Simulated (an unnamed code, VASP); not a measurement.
# Two plane-wave programs on BP

The input INCAR:

```
ALGO = Normal ; EDIFF = 1E-6
ENCUT = 520 ; GGA = PE
ISIF = 2 ; ISMEAR = -1
LASPH = True ; LCHARG = False
LREAL = False ; LWAVE = False
NBANDS = 11 ; NELM = 100
PREC = Accurate ; SIGMA = 0.02
```

File KPOINTS:

```
k-points
0
Gamma
  10 10 10
```

File POSCAR:

```
BP
1.0
    0.0539243386      2.2541905375      2.2541905375
    2.2541905375      0.0539243386      2.2541905375
    2.2541905375      2.2541905375      0.0539243386
B P
1 1
Direct
    0.0010681758      0.0010681758      0.0010681758
    0.2489318242      0.2489318242      0.2489318242
```

Input for the unnamed code:

```yaml
crystal:
  lattice:
    - [0.0539243386, 2.2541905375, 2.2541905375]
    - [2.2541905375, 0.0539243386, 2.2541905375]
    - [2.2541905375, 2.2541905375, 0.0539243386]
  atoms:
    - { symbol: B, position: [0.0010681758, 0.0010681758, 0.0010681758] }
    - { symbol: P, position: [0.2489318242, 0.2489318242, 0.2489318242] }
kpoints:
  mp_grid: { grid: [10, 10, 10] }
  band_path:
    path:
      - [0.0, 0.0, 0.0]
      - [-0.5, -0.5, 0.0]
      - [-0.375, -0.375, 0.25]
      - [-0.375, 0.0, 0.375]
      - [0.0, 0.0, 0.5]
      - [-0.5, -0.25, 0.25]
      - [-0.001302, 0.447917, 0.447917]
    npoints: 1
hamiltonian:
  xc: pbe
scf:
  occupations: { method: fermi_dirac, width: 0.02 }
  n_extra_bands: 4
output:
  forces: true
  stress: true
  eigenvalues: true
```

Change from the starting cell: epitaxial_111 strain -3.0%.

Alike in both runs: task single point; functional PBE; k mesh 10 × 10 × 10; occupations fermi-dirac, width 0.02 eV; no spin polarisation.

|  | VASP | unnamed code |
| --- | --- | --- |
| version | VASP 6.6.1 | unnamed code |
| potentials or method | VASP PAW PBE potentials, release 64 (B, P) | plane waves, PAW |
| plane-wave cutoff (eV) | 520 | 420 |
| valence electrons in the cell | 8 | 8 |

|  | VASP | unnamed code | unnamed code less VASP |
| --- | --- | --- | --- |
| gap on the k mesh at the Fermi level (eV) | 0.96 | 0.96 | +0.006 |
| pressure (GPa) | 11.4 | 11.6 | +0.29 |
| traceless stress, the component that is largest in VASP (GPa) | -5.04 | -5.03 | +0.012 |
| rms of the force components (eV/Å) | 0.015 | 0.016 | +0.0015 |

Atom by atom the forces differ by 0.001 eV/Å (rms over components).

How long it took:

- unnamed code: 1.5 s of wall time on 2 threads of an AMD EPYC 7R13 (Zen 3), started by `dft run input.yaml --threads 2 --pin off --max-ram 29491MiB --backend cpu --events-out ev --progress --plain --runs-dir out`.

Each time is that of a single run on a host shared with other jobs, which can slow it. A time includes anything else that the run computed. The unnamed code was a development build. These times show the scale of the cost.
